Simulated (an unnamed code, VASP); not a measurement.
# Two plane-wave programs on Ga2S

```
Ga S
1.0
     5.51511    0.00000   -0.46332
     0.00000    4.73335    0.00000
    -3.98875    0.00000    5.80924
Ga S
4 2
Direct
  0.70768 0.81369 0.60617
  0.29232 0.81369 0.89383
  0.29232 0.18631 0.39383
  0.70768 0.18631 0.10617
  0.50000 0.50341 0.25000
  0.50000 0.49659 0.75000
```

Alike in both runs: functional PBE; k mesh 3 × 3 × 2; occupations gaussian, width 0.15 eV; no spin polarisation.

The unnamed code relaxed the structure, and its values are those at the end. VASP's run is a single point on that final structure, the one shown.

|  | VASP | unnamed code |
| --- | --- | --- |
| version | VASP 6.6.1 | unnamed code |
| potentials or method | VASP PAW PBE potentials, release 64 (Ga_d, S) | scalar-relativistic, plane waves, PAW |
| plane-wave cutoff (eV) | 520 | 420 |
| valence electrons in the cell | 64 | 64 |

|  | VASP | unnamed code | unnamed code less VASP |
| --- | --- | --- | --- |
| gap on the k mesh at the Fermi level (eV) | 0.47 | 0.47 | +0.001 |
| least direct gap on the mesh (eV) | 1.13 | 1.13 | +0.001 |
| pressure (GPa) | 0.6 | 0.5 | -0.08 |
| rms of the force components (eV/Å) | 0.032 | 0.033 | +0.0005 |

The k mesh is coarse, so the values compare programs but aren't converged.

Time and hardware:

|  | unnamed code | VASP |
| --- | --- | --- |
| wall time | 25 s | not given |
| run on | 1 thread | 1 core |
| processor | Intel Xeon 6975P-C (Granite Rapids) | Intel Xeon Platinum 8259CL (Skylake/Cascade Lake) |
| launch command | `dft run input.yaml --threads 1 --pin off --max-ram 2560MiB --backend cpu --events-out ev --progress --plain --runs-dir out` | `mpirun -np 1 vasp_std > vasp.out` |

Each run was timed once on a host shared with other jobs, which can slow it. The unnamed code's time covers its whole relaxation, of 12 steps. The unnamed code was a development build.
